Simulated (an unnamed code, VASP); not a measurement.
# Two plane-wave programs on GaN

POSCAR

```
GaN
1.0
    3.1800000000      0.0000000000      0.0000000000
   -1.5900000000      2.7539607840      0.0000000000
    0.0000000000      0.0000000000      5.1660000000
Ga N
2 2
Direct
    0.3333333333      0.6666666667      0.0039408788
    0.6666666667      0.3333333333      0.5039408788
    0.3333333333      0.6666666667      0.3810591212
    0.6666666667      0.3333333333      0.8810591212
```

File INCAR.step1:

```
PREC     = Accurate       # precision mode
ENCUT    = 1080           # plane-wave cutoff, eV
ISMEAR   = -1             # smearing method
SIGMA    = 0.02           # smearing width, eV
LREAL    = F              # projectors in reciprocal space
LASPH    = T              # aspherical terms in the spheres
NELM     = 120            # most SCF steps
NBANDS   = 26             # bands
GGA      = PE             # functional
ALGO     = Normal         # electronic algorithm
EDIFF    = 1E-5           # SCF threshold, eV
LWAVE    = T              # write WAVECAR
LCHARG   = F              # write CHGCAR
GGA_COMPAT= F
```

Contents of INCAR.step2:

```
PREC     = Accurate       # precision mode
ENCUT    = 1080           # plane-wave cutoff, eV
EDIFF    = 1E-8           # SCF threshold, eV
ISMEAR   = -1             # smearing method
SIGMA    = 0.02           # smearing width, eV
LREAL    = F              # projectors in reciprocal space
LASPH    = T              # aspherical terms in the spheres
NELM     = 120            # most SCF steps
ALGO     = Normal         # electronic algorithm
ISIF     = 2              # what is computed and relaxed
LWAVE    = F              # write WAVECAR
LCHARG   = F              # write CHGCAR
METAGGA  = R2SCAN         # meta-GGA
LMIXTAU  = T            
LEFG     = T            
NBANDS   = 26             # bands
ISTART   = 1            
GGA_COMPAT= F
```

KPOINTS

```
regular mesh
0
Gamma
  11 11 6
```

Input for the unnamed code:

```yaml
crystal:
  lattice:
    - [3.18, 0.0, 0.0]
    - [-1.59, 2.753960784, 0.0]
    - [0.0, 0.0, 5.166]
  atoms:
    - { symbol: Ga, position: [0.3333333333, 0.6666666667, 0.0039408788] }
    - { symbol: Ga, position: [0.6666666667, 0.3333333333, 0.5039408788] }
    - { symbol: "N", position: [0.3333333333, 0.6666666667, 0.3810591212] }
    - { symbol: "N", position: [0.6666666667, 0.3333333333, 0.8810591212] }
kpoints:
  mp_grid: { grid: [11, 11, 6] }
scf:
  occupations: { method: fermi_dirac, width: 0.02 }
hamiltonian:
  xc: r2scan
  pseudopotentials: { kind: paw }
output:
  forces: true
  stress: true
  populations: true
  efg:
    quadrupole_moments_barn: { Ga: 0.107, "N": 0.02044 }
    contact_densities: true
```

Alike in both runs: task electric field gradients; functional r2SCAN; k mesh 11 × 11 × 6; occupations fermi-dirac, width 0.02 eV; no spin polarisation.

|  | VASP | unnamed code |
| --- | --- | --- |
| version | VASP 6.6.1 | unnamed code |
| potentials or method | VASP PAW PBE potentials, release 64 (Ga_d, N_h) | plane-wave PAW, scalar-relativistic |
| plane-wave cutoff (eV) | 1080 | 500 |
| valence electrons in the cell | 36 | 36 |

|  | VASP | unnamed code | unnamed code less VASP |
| --- | --- | --- | --- |
| gap on the k mesh at the Fermi level (eV) | 2.39 | 2.40 | +0.010 |
| size of Vzz on the site where it differs most (V/Å²) | 4.4 | 4.7 | +0.27 |

VASP's potentials were made for PBE, not for r2SCAN.

Run times:

|  | unnamed code | VASP |
| --- | --- | --- |
| wall time | 13 s | not given |
| run on | 1 thread | 1 core |
| processor | Intel Xeon Platinum 8488C (Sapphire Rapids) | Intel Xeon Platinum 8488C (Sapphire Rapids) |
| launch command | `dft run input.yaml --threads 1 --pin off --max-ram 3072MiB --backend cpu --events-out ev --progress --plain --runs-dir out` | `mpirun -np 1 vasp_std > vasp.out` |

Each time is that of a single run on a host shared with other jobs, which can slow it. A run may also have computed things that aren't shown. The unnamed code was a development build.
